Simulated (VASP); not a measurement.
# W32F (a cell with a defect) in VASP: a series of runs

W32F (a cell with a defect) is run at these levels: PBE, r2SCAN; tasks: single point.

Everything below comes from runs of VASP 6.6.1. Logs are shortened: lines on timing, memory, paths and dates and some standing lists are left out, and cuts for length are marked.

### 1 The cell of the first run

The cell holds a defect, 33 atoms: a = 9.006 Å, b = 9.006 Å, c = 9.006 Å, α = 60.00°, β = 60.00°, γ = 60.00°.

### 2 Single point, PBE

File INCAR:

```
SYSTEM = W32F
  ALGO = Normal
  EDIFF = 1E-7
  ENCUT = 520
  GGA = PE
  ISIF = 2
  ISMEAR = 1
  LASPH = .TRUE.
  LCHARG = .FALSE.
  LREAL = Auto
  LUSENCCL = .FALSE.
  LWAVE = .FALSE.
  NBANDS = 250
  NELM = 100
  PREC = Accurate
  SIGMA = 0.1
```

File KPOINTS:

```
k-points
0
G
  2 2 2
  0 0 0
```

File POSCAR:

```
W32F
1.0
    0.0000000000      6.3684112200      6.3684112200
    6.3684112200      0.0000000000      6.3684112200
    6.3684112200      6.3684112200      0.0000000000
W F
32 1
Direct
   -0.0056294088     -0.0010191910      0.0048318112
    0.1193558146      0.1256970504      0.1314043405
    0.2452919215      0.2530050435      0.2491190005
    0.3633908970      0.3864586522      0.3506952008
    0.0016348573     -0.0002303188      0.5023650159
    0.1224993621      0.1270763277      0.6262957899
    0.2209160725      0.2438114231      0.7782871189
    0.3700577853      0.3797944380      0.8796286889
   -0.0043322287      0.5036902907      0.0035390360
    0.1185830276      0.6312644367      0.1241384171
    0.2466690734      0.7536007901      0.2522530330
    0.3725962560      0.8820483336      0.3750532076
   -0.0037550801      0.5031840272      0.5026738431
    0.1195689743      0.6302810790      0.6291454965
    0.2461542806      0.7541837853      0.7530497026
    0.3729040609      0.8766678417      0.8767091830
    0.4965384211      0.0029032310      0.0029508578
    0.6232793970      0.1265719823      0.1254317613
    0.7498689086      0.2504663974      0.2493333692
    0.8731853415      0.3769437596      0.3764324032
    0.4993894871     -0.0000218510      0.4998154704
    0.6485148502      0.1013345834      0.6358051681
    0.7469502331      0.2533084165      0.7525419868
    0.8678011126      0.3772514612      0.8798490913
    0.4968422926      0.5045605794     -0.0024330205
    0.6227749168      0.6273567961      0.1260154587
    0.7508683634      0.7554779205      0.2483358008
    0.8737806508      0.8760730303      0.3759243299
    0.5060410363      0.5289333699      0.4931618282
    0.6241481413      0.6304918537      0.6266105571
    0.7500797188      0.7482142226      0.7539152627
    0.8750722358      0.8747740385      0.8806240224
    0.4347096794      0.3151420998      0.5644943420
```

Potentials or basis: VASP PAW PBE potentials, release 64 (W_sv, F).

Launch:

```console
> cat potpaw_PBE.64/W_sv/POTCAR potpaw_PBE.64/F/POTCAR > POTCAR
> mpirun -np 1 vasp_std > vasp.out
```

OUTCAR:

```text
SYSTEM = W32F
   EDIFF = 1E-7
   ENCUT = 520
   GGA = PE
   ISIF = 2
   ISMEAR = 1
   LASPH = .TRUE.
   LREAL = Auto
   NELM = 100
   PREC = Accurate

 ion  position               nearest neighbor table
   1  0.994  0.999  0.005-  32 2.70  10 2.70  18 2.73  28 2.73  24 2.78   2 2.78  16 2.78   6 2.78
                             7 3.00  27 3.10  19 3.16  15 3.16  23 3.18  11 3.18
   2  0.119  0.126  0.131-   7 2.60  19 2.72   3 2.73   5 2.73  11 2.74  17 2.77   9 2.78   1 2.78
                            28 3.15  20 3.16  12 3.16  24 3.20  16 3.21   8 3.21
   3  0.245  0.253  0.249-   4 2.60   8 2.72  12 2.73   2 2.73  20 2.74   6 2.77  18 2.78  10 2.78
                             9 3.15  17 3.16   5 3.17  25 3.20  13 3.21  21 3.21
   4  0.363  0.386  0.351-  33 2.03  25 2.60   3 2.60  11 2.71  13 2.71  19 2.85  21 2.85  10 3.00
                            18 3.10  29 3.14   7 3.14   6 3.20  26 3.20  14 3.33
   5  0.002  1.000  0.502-  22 2.60  14 2.72   2 2.73  12 2.73   6 2.74  20 2.77  28 2.78  32 2.78
                            15 3.15  11 3.16   3 3.17  31 3.20  23 3.21  19 3.21
   6  0.122  0.127  0.626-   7 2.71   5 2.74  15 2.74  23 2.76  13 2.77  21 2.77   3 2.77   1 2.78
                            12 3.16  20 3.18  32 3.18  16 3.19   4 3.20  24 3.21
   7  0.221  0.244  0.778-  33 2.03  24 2.60   2 2.60   6 2.71  16 2.71   8 2.85  14 2.85   1 3.00
                             9 3.10   4 3.14  22 3.14  13 3.20  17 3.20  21 3.33
   8  0.370  0.380  0.880-  25 2.72   3 2.72  15 2.75   9 2.75  17 2.77  23 2.77   7 2.85  29 2.85
                            10 3.16  18 3.18  14 3.19  30 3.21   2 3.21  22 3.33
   9  0.996  0.504  0.004-  32 2.73  10 2.73  26 2.74  20 2.74   8 2.75  14 2.75   2 2.78  24 2.78
[... 32 lines left out ...]
                            15 3.15  23 3.16  31 3.16   3 3.20  11 3.21  19 3.21
  26  0.623  0.627  0.126-  29 2.71  31 2.74   9 2.74  17 2.76  11 2.77  19 2.77  25 2.77  27 2.78
                            24 3.16  16 3.18  32 3.18  20 3.19   4 3.20  12 3.21
  27  0.751  0.755  0.248-  32 2.70  10 2.70  18 2.73  28 2.73  12 2.78  30 2.78  20 2.78  26 2.78
                            29 3.00   1 3.10  21 3.16   9 3.16  13 3.18  17 3.18
  28  0.874  0.876  0.376-   1 2.73  27 2.73  11 2.74  13 2.74  21 2.75  19 2.75  31 2.78   5 2.78
                            22 3.10   2 3.15  30 3.15  10 3.16  14 3.18  18 3.19
  29  0.506  0.529  0.493-  33 2.03  30 2.60  12 2.60  20 2.71  26 2.71   8 2.85  14 2.85  27 3.00
                            15 3.10   4 3.14  22 3.14  11 3.20  23 3.20  19 3.33
  30  0.624  0.630  0.627-  29 2.60  21 2.72  25 2.73  31 2.73  13 2.74  23 2.77  15 2.78  27 2.78
                            28 3.15  16 3.16  24 3.16  12 3.20  20 3.21   8 3.21
  31  0.750  0.748  0.754-  22 2.60  14 2.72  30 2.73  24 2.73  26 2.74  16 2.77  28 2.78  32 2.78
                             9 3.15  13 3.16  25 3.16   5 3.20  17 3.21  21 3.21
  32  0.875  0.875  0.881-  27 2.70   1 2.70  15 2.73   9 2.73   5 2.78  31 2.78  17 2.78  23 2.78
                            22 3.00  10 3.10  14 3.16  18 3.16  26 3.18   6 3.18
  33  0.435  0.315  0.564-  29 2.03   7 2.03   4 2.03  22 2.03

  LATTYP: Found a face centered cubic cell.
 ALAT       =    12.7368224400

  Lattice vectors:

 A1 = (   0.0000000000,   6.3684112200,   6.3684112200)
 A2 = (   6.3684112200,   0.0000000000,   6.3684112200)
 A3 = (   6.3684112200,   6.3684112200,   0.0000000000)

Analysis of symmetry for initial positions (statically):
=====================================================================
 Subroutine PRICEL returns:
 Original cell was already a primitive cell.

 Routine SETGRP: Setting up the symmetry group for a
 face centered cubic supercell.

 Subroutine GETGRP returns: Found  2 space group operations
 (whereof  1 operations were pure point group operations)
 out of a pool of 48 trial point group operations.

The static configuration has the point symmetry C_1 .
 The point group associated with its full space group is C_1h.

Analysis of symmetry for dynamics (positions and initial velocities):
=====================================================================
 Subroutine PRICEL returns:
 Original cell was already a primitive cell.

 Routine SETGRP: Setting up the symmetry group for a
 face centered cubic supercell.

 Subroutine GETGRP returns: Found  2 space group operations
 (whereof  1 operations were pure point group operations)
 out of a pool of 48 trial point group operations.

The dynamic configuration has the point symmetry C_1 .
 The point group associated with its full space group is C_1h.

 Subroutine INISYM returns: Found  2 space group operations
 (whereof  1 operations are pure point group operations),
 and found     1 'primitive' translations

----------------------------------------------------------------------------------------

                                     Primitive cell

[... 93 lines left out ...]
     0.039256259 -0.039256259  0.039256259     0.000000000  0.500000000  0.000000000
     0.039256259  0.039256259 -0.039256259     0.000000000  0.000000000  0.500000000

  Length of vectors
     0.067993835  0.067993835  0.067993835

  Shift w.r.t. Gamma in fractional coordinates (k-lattice)
     0.000000000  0.000000000  0.000000000

 Subroutine IBZKPT returns following result:
 ===========================================

 Found      6 irreducible k-points:

 Following reciprocal coordinates:
            Coordinates               Weight
  0.000000  0.000000  0.000000      1.000000
  0.500000  0.000000  0.000000      2.000000
  0.000000  0.000000  0.500000      2.000000
  0.500000  0.500000  0.000000      1.000000
  0.000000  0.500000  0.500000      1.000000
  0.500000  0.000000  0.500000      1.000000
   k-points           NKPTS =      6   k-points in BZ     NKDIM =      6   number of bands    NBANDS=    250
   number of dos      NEDOS =    301   number of ions     NIONS =     33
   total plane-waves  NPLWV = 343000
   dimension x,y,z NGX =    70 NGY =   70 NGZ =   70
   dimension x,y,z NGXF=   140 NGYF=  140 NGZF=  140
   ions per type =              32   1
   NGX,Y,Z   is equivalent  to a cutoff of  12.92, 12.92, 12.92 a.u.
   NGXF,Y,Z  is equivalent  to a cutoff of  25.84, 25.84, 25.84 a.u.
 SYSTEM =  W32F
   PREC   = accura    normal or accurate (medium, high low for compatibility)
   ISTART =      0    job   : 0-new  1-cont  2-samecut
   ICHARG =      2    charge: 1-file 2-atom 10-const
   ISPIN  =      1    spin polarized calculation?
   LNONCOLLINEAR =      F non collinear calculations
   LSORBIT =      F    spin-orbit coupling
   LASPH  =      T    aspherical Exc in radial PAW
   ENCUT  =  520.0 eV  38.22 Ry    6.18 a.u.  16.75 16.75 16.75*2*pi/ulx,y,z
   NELM   =    100;   NELMIN=  2; NELMDL= -5     # of ELM steps
   EDIFF  = 0.1E-06   stopping-criterion for ELM
   LREAL  =      T    real-space projection
   EDIFFG = 0.1E-05   stopping-criterion for IOM
   NSW    =      0    number of steps for IOM
   IBRION =     -1    ionic relax: 0-MD 1-quasi-New 2-CG
   NFREE  =      0    steps in history (QN), initial steepest desc. (CG)
   ISIF   =      2    stress and relaxation
   ISYM   =      2    0-nonsym 1-usesym 2-fastsym
   POTIM  = 0.5000    time-step for ionic-motion
   TEBEG  =    0.0;   TEEND  =   0.0 temperature during run
   PSTRESS=    0.0 pullay stress
   NELECT =     455.0000    total number of electrons
   NUPDOWN=      -1.0000    fix difference up-down
   EMIN   =  10.00;   EMAX   =-10.00  energy-range for DOS
   EFERMI =   0.00;   METHOD = LEGACY
   ISMEAR =     1;   SIGMA  =   0.10  broadening in eV -4-tet -1-fermi 0-gaus
   EFERMI_NEDOS =   21; number of points for ismear=-14 and -15
   IALGO  =     38    algorithm
   IMIX   =      4    mixing-type and parameters
     AMIX     =   0.40;   BMIX     =  1.00
     AMIX_MAG =   1.60;   BMIX_MAG =  1.00
  volume/ion in A,a.u.               =      15.65       105.63
  Fermi-wavevector in a.u.,A,eV,Ry     =   1.569294  2.965535 33.506828  2.462682
  Thomas-Fermi vector in A             =   2.671197
   LORBIT       =      0    0 simple, 1 ext, 2 COOP (PROOUT), +10 PAW based schemes
   GGA     = PE    functional components
   LHFCALC =     F    Hartree Fock is set to
   AEXX    =    0.0000 exact exchange contribution
   IVDW    =     0    specifies the selected vdW correction
   LEPSILON=     F    determine dielectric tensor
   LRPA    =     F    only Hartree local field effects (RPA)
 non-spin polarized calculation
 Methfessel and Paxton  Order N= 1 SIGMA  =   0.10
  energy-cutoff  :      520.00
  volume of cell :      516.56
 maximum number of plane-waves:     13960
 NGX is ok and might be reduce to    70

 number of electron     454.9999999 magnetization

 Free energy of the ion-electron system (eV)
  ---------------------------------------------------
  ext. energy  EPLUGINS =         0.00000000
  ---------------------------------------------------
  free energy    TOTEN  =      -413.85606811 eV

  energy without entropy =     -413.84472009  energy(sigma->0) =     -413.85228544

 E-fermi :  11.3520     XC(G=0): -13.5857

 val. band max:       11.3477009090   @ k =   0.0000   0.5000   0.5000
 cond. band min:      11.3549839241   @ k =   0.0000   0.0000   0.0000
 fundamental gap:      0.0072830151
 Fermi energy:        11.3519881036

 k-point     1 :       0.0000    0.0000    0.0000
  band No.  band energies     occupation
      1     -62.9262      2.00000
      2     -62.9121      2.00000
      3     -62.9121      2.00000
      4     -62.9064      2.00000
      5     -62.7741      2.00000
      6     -62.7390      2.00000
[... 1441 lines left out ...]
    238      12.3610     -0.00000
    239      12.3938     -0.00000
 [bands above 239 left out]

------------------------ aborting loop because EDIFF is reached ----------------------------------------

  FORCE on cell =-STRESS in cart. coord.  units (eV):
  Direction    XX          YY          ZZ          XY          YZ          ZX
  --------------------------------------------------------------------------------------
  -------------------------------------------------------------------------------------
  Total       23.0831566     20.9696768     20.9781628      0.0003732      0.0000000      0.0000000
  in kB       71.5949662     65.0397746     65.0660949      0.0011576      0.0000000      0.0000000
  external PRESSURE =      67.2336119 kB  Pullay stress =       0.0000000 kB

 VOLUME and BASIS-vectors are now :
 -----------------------------------------------------------------------------
  energy-cutoff  :      520.00
  volume of cell :      516.56
      direct lattice vectors                 reciprocal lattice vectors
     0.000000000  6.368411220  6.368411220    -0.078512518  0.078512518  0.078512518
     6.368411220  0.000000000  6.368411220     0.078512518 -0.078512518  0.078512518
     6.368411220  6.368411220  0.000000000     0.078512518  0.078512518 -0.078512518

 POSITION                                       TOTAL-FORCE (eV/Angst)
 -----------------------------------------------------------------------------------
      6.39269      6.36333     12.69448        -0.004817      0.000382      0.008360
      1.63733      1.59694      1.56060         0.004851      0.006650     -0.013619
      3.19773      3.14861      3.17336        -0.004734     -0.013712     -0.006940
      4.69450      4.54759      4.77535        -0.044146     -0.085179      0.000000
      9.56621      3.20968      6.37736        -0.005379      0.014384      0.007657
      4.79778      4.76864      1.58940        -0.003786     -0.004639      0.001914
[... 25 lines left out ...]
     11.17910     11.18100     11.14374         0.006272     -0.007396     -0.000000
      5.60189      6.36334      4.77536        -0.000919     -0.001425      0.000000
 -----------------------------------------------------------------------------------
    total drift:                                0.007023     -0.003981      0.389508

  FREE ENERGIE OF THE ION-ELECTRON SYSTEM (eV)
  ---------------------------------------------------
  free  energy   TOTEN  =      -413.8560681135 eV

  energy  without entropy=     -413.8447200883  energy(sigma->0) =     -413.85228544
```

Run time: 5.1 min. Hardware: 1 × NVIDIA H100 80GB with 1 thread of AMD EPYC 7R13 (Zen 3), shared host; peak memory 1.9 GiB.

What came out:

```
Free energy            : -413.8561 eV
Pressure               : 6.7 GPa
Largest force          : 0.096 eV/Å
Band gap on the k mesh : zero (an odd number of electrons rules out a gap without spin polarisation)
```

Forces on the atoms (eV/Å):
```
W   -0.005  0.000  0.008
W    0.005  0.007 -0.014
W   -0.005 -0.014 -0.007
W   -0.044 -0.085  0.000
W   -0.005  0.014  0.008
W   -0.004 -0.005  0.002
W    0.042  0.000 -0.085
W   -0.001  0.005  0.000
W   -0.004  0.000  0.000
W    0.006  0.007  0.000
W    0.004  0.003  0.004
W    0.005 -0.005  0.013
W    0.004  0.003 -0.004
W   -0.002 -0.003  0.000
W   -0.004  0.000  0.000
W   -0.003  0.005  0.002
W    0.005 -0.003 -0.005
W    0.003 -0.001  0.000
W    0.002 -0.002  0.004
W   -0.003  0.005 -0.002
W    0.002 -0.002 -0.004
W   -0.043  0.085  0.000
W    0.005 -0.003  0.005
W    0.005 -0.005 -0.013
W   -0.005 -0.014  0.007
W   -0.004 -0.005 -0.002
W   -0.005  0.000 -0.008
W    0.003 -0.001  0.000
W    0.042  0.000  0.085
W    0.005  0.007  0.014
W   -0.005  0.014 -0.008
W    0.006 -0.007  0.000
F   -0.001 -0.001  0.000
```

Levels at points of the mesh, in eV from the Fermi level:
| k point | band 226 | band 227 | band 228 | band 229 | band 230 | band 231 |
| --- | --- | --- | --- | --- | --- | --- |
| (0.00, 0.00, 0.00) | -0.10 | -0.10 | 0.00 | 0.57 | 0.58 | 0.63 |
| (0.50, 0.00, 0.00) | -0.15 | 0.01 | 0.21 | 0.28 | 0.38 | 0.42 |
| (0.00, 0.00, 0.50) | -0.15 | 0.01 | 0.21 | 0.28 | 0.38 | 0.42 |
| (0.50, 0.50, 0.00) | -0.43 | -0.40 | -0.34 | -0.02 | 0.13 | 0.30 |
| (0.00, 0.50, 0.50) | -0.53 | -0.37 | -0.16 | -0.07 | 0.00 | 0.16 |
| (0.50, 0.00, 0.50) | -0.43 | -0.40 | -0.34 | -0.02 | 0.13 | 0.30 |

Caveat: the k points lie up to 0.43 Å⁻¹ apart, too coarse for converged energies and pressures of a metal; spin-orbit coupling is left out, which moves the levels of the heavy elements.

(Continued in part 2 of 3.)

The gap in the log of VASP goes by the Fermi energy; the results here count the filled bands.